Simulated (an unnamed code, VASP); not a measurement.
## One calculation of B3Ir, two programs

Contents of INCAR:

```
PREC = Accurate
ENCUT = 600
EDIFF = 1E-6
ISMEAR = 0
SIGMA = 0.1
LREAL = False
LASPH = True
NELM = 60
ALGO = Normal
ISIF = 3
LWAVE = False
LCHARG = False
GGA = PE
IBRION = 2
NSW = 90
EDIFFG = -0.04
```

File KPOINTS:

```
Automatic mesh
0
Gamma
  6 6 6
```

The input POSCAR:

```
B3Ir
1.0
    4.5762672315      0.0000000000      0.0000000000
   -2.2881336157      3.9631636770      0.0000000000
    0.0000000000      0.0000000000      3.6731605361
B Ir
6 2
Direct
    0.8330000000      0.6660000000      0.2500000000
    0.1670000000      0.8330000000      0.7500000000
    0.3340000000      0.1670000000      0.2500000000
    0.1670000000      0.3340000000      0.7500000000
    0.8330000000      0.1670000000      0.2500000000
    0.6660000000      0.8330000000      0.7500000000
    0.3333333333      0.6666666667      0.2500000000
    0.6666666667      0.3333333333      0.7500000000
```

Input for the unnamed code:

```yaml
crystal:
  lattice:
    - [4.5762672315, 0.0, 0.0]
    - [-2.2881336157, 3.963163677, 0.0]
    - [0.0, 0.0, 3.6731605361]
  atoms:
    - { symbol: B, position: [0.833, 0.666, 0.25] }
    - { symbol: B, position: [0.167, 0.833, 0.75] }
    - { symbol: B, position: [0.334, 0.167, 0.25] }
    - { symbol: B, position: [0.167, 0.334, 0.75] }
    - { symbol: B, position: [0.833, 0.167, 0.25] }
    - { symbol: B, position: [0.666, 0.833, 0.75] }
    - { symbol: Ir, position: [0.3333333333, 0.6666666667, 0.25] }
    - { symbol: Ir, position: [0.6666666667, 0.3333333333, 0.75] }
basis:
  ecutwfc: 420
kpoints:
  mp_grid: { grid: [6, 6, 6] }
hamiltonian:
  xc: pbe
scf:
  occupations: { method: gaussian, width: 0.1 }
  lower_state_search: "off"
output:
  forces: true
  stress: true
  eigenvalues: true
relax:
  adjacent_minimum: "off"
  f_tol: 0.04
  max_steps: 70
  cell: { stress_tol: 0.4 }
```

Alike in both runs: task relaxation of cell and atoms; functional PBE; k mesh 6 × 6 × 6; occupations gaussian, width 0.1 eV; no spin polarisation.

```csv
,VASP,unnamed code
version,VASP 6.6.1,unnamed code
potentials or method,"VASP PAW PBE potentials, release 64 (B, Ir), cutoff 600 eV","scalar-relativistic, plane waves, PAW"
valence electrons in the cell,36,52
```

```csv
,VASP,unnamed code,unnamed code less VASP
"gap on the k mesh at the Fermi level, each at its own relaxed structure (eV)",none,none,-
relaxed volume (Å³/atom),9.87,9.94,+0.066
relaxed cell length with the largest relative difference (Å),4.921,4.979,+0.0576
```

A gap of «none» marks a metal or a gap that the smearing closes. VASP's potentials hold 36 valence electrons a cell and the unnamed code's 52, so a difference there can come from the potentials and not from the codes.

Neither program's run includes spin-orbit coupling. Noted on VASP's run: the volume moved by over 15 %.

Cost of the runs:

- unnamed code: 170 s of wall time on 1 thread of an Intel Xeon Platinum 8375C (Ice Lake), started by `dft run input.yaml --threads 1 --pin off --max-ram 2560MiB --backend cpu --events-out ev --progress --plain --runs-dir out`.

Each time is that of a single run on a host shared with other jobs, which can slow it. The unnamed code's time covers its whole relaxation, of 45 steps. The unnamed code was a development build. These times show the scale of the cost.
